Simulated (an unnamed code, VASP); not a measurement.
One calculation of YAl2N3, two programs

```xyz
6
Lattice="6.4276 0.0000 0.0000 0.0000 2.4496 3.3615 0.0000 -2.4496 3.3615" Properties=species:S:1:pos:R:3 pbc="T T T"
Y     0.0000    0.0000    0.4563
Al    1.9070    0.0000    3.7710
Al    4.5207    0.0000    3.7710
N     3.2138   -0.9297    2.2916
N     3.2138    0.9297    2.2916
N     0.0000    0.0000    4.6888
```

Alike in both runs: task relaxation of cell and atoms; functional PBE; k mesh 4 × 4 × 4; occupations gaussian, width 0.1 eV; no spin polarisation.

```csv
,VASP,unnamed code
version,VASP 6.6.1,unnamed code
potentials or method,"VASP PAW PBE potentials, release 64 (Y_sv, Al, N), cutoff 600 eV","scalar-relativistic, plane waves, PAW"
valence electrons in the cell,32,32
```

The unnamed code gave:

* gap on the k mesh at the Fermi level, each at its own relaxed structure (eV): none
* relaxed volume (Å³/atom): 12.28
* relaxed cell length with the largest relative difference (Å): 5.916

Estimate VASP's values.

gap on the k mesh at the Fermi level, each at its own relaxed structure (eV): none; relaxed volume (Å³/atom): 12.26; relaxed cell length with the largest relative difference (Å): 5.908.

A gap of «none» marks a metal or a gap that the smearing closes.

The k mesh is coarse, so the values compare programs but aren't converged. Noted on VASP's run: the volume moved by over 15 %.

How long it took:

- unnamed code: 62 s of wall time on 1 thread of an AMD EPYC 7R43 (Zen 3), started by `dft run input.yaml --threads 1 --pin off --max-ram 2560MiB --backend cpu --events-out ev --progress --plain --runs-dir out`.

Each run was timed once on a shared host, so it is rough. The unnamed code's time covers its whole relaxation, of 18 steps. The unnamed code was a development build.
